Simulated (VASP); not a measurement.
The system is CaO.

```
Ca O
1.0
     0.00000    2.39755    2.39755
     2.39755    0.00000    2.39755
     2.39755    2.39755    0.00000
Ca O
1 1
Direct
  0.00000 0.00000 0.00000
  0.50000 0.50000 0.50000
```

Base run:

| Quantity | Value |
| --- | --- |
| Program | VASP 6.6.1 |
| Functional | r2SCAN0 |
| Potentials or basis | VASP PAW PBE potentials, release 64 (Ca_sv, O) |
| Cutoff | 520 eV |
| k mesh | 6 × 6 × 6 |
| Occupations | gaussian, width 0.01 eV |
| Spin | no spin polarisation |

Its results: band gap on the k mesh 6.42 eV (least direct gap 6.85 eV); pressure -0.2 GPa.

**Question.** The run is repeated on the same cell with these changes: functional from r2SCAN0 to PBE0. What comes out?

**Answer.** Band gap on the k mesh 6.05 eV (least direct gap 6.48 eV); pressure 0.8 GPa.

Caveats: the PAW data sets were made with another functional, which shifts forces and pressure a little.

A k mesh can miss the band edges.

Wall-clock times with 2 atoms in the input: PBE0 single point, 21 min; r2SCAN0 single point, 26 min. They ran on one MPI rank of virtual AMD Turin. Launch command: `mpirun -np 1 vasp_std > vasp.out`. Each time covers all that its run computed. The hosts were shared, so the times are rough.
